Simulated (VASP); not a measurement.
Input of a VASP 6.6.1 run:

File INCAR:

```
SYSTEM = H2CO
ALGO = Normal ; EDIFF = 1E-6
ENCUT = 1000 ; GGA = PE
GGA_COMPAT = .FALSE. ; ISIF = 2
ISMEAR = 0 ; ISYM = 0
IVDW = 12 ; LASPH = .TRUE.
LCHARG = .TRUE. ; LELF = .TRUE.
LREAL = .FALSE. ; LVHAR = .TRUE.
LWAVE = .FALSE. ; NBANDS = 14
NELM = 120 ; NELMDL = -8
PREC = Accurate ; SIGMA = 0.005
```

KPOINTS

```
k-points
0
G
  1 1 1
  0 0 0
```

The input POSCAR:

```
H2CO
1.0
   14.0000000000      0.0000000000      0.0000000000
    0.0000000000     14.5000000000      0.0000000000
    0.0000000000      0.0000000000     15.0000000000
C O H
1 1 2
Direct
    0.4843715529      0.4927976302      0.5000057274
    0.5693039854      0.4782244802      0.4990519869
    0.4309030360      0.4356084060      0.5012058527
    0.4545673307      0.5642764448      0.4997375367
```

Potentials or basis: VASP PAW PBE potentials, release 64 (C_h, O_h, H_h).

Command:

```bash
$ cat potpaw_PBE.64/C_h/POTCAR potpaw_PBE.64/O_h/POTCAR potpaw_PBE.64/H_h/POTCAR > POTCAR
$ mpirun -np 1 vasp_gam > vasp.out
```

Problem. Predict the dispersion energy per atom.

Solution. -0.007 eV.

Problem. What does it give for the gap between the frontier levels?

Solution. 3.57 eV.

Problem. What does it give for the largest force?

Solution. 0.023 eV/Å.

Forces on the atoms (eV/Å):
```
C   -0.017  0.003  0.000
O    0.022 -0.004  0.000
H   -0.003  0.003  0.000
H   -0.003 -0.002  0.000
```

Time and hardware: the PBE+D3(BJ) single point behind this (4 atoms in its input) took 15 min (wall time) on one MPI rank of Intel Xeon Platinum 8488C (Sapphire Rapids). The host was shared with other jobs, which can slow a run.
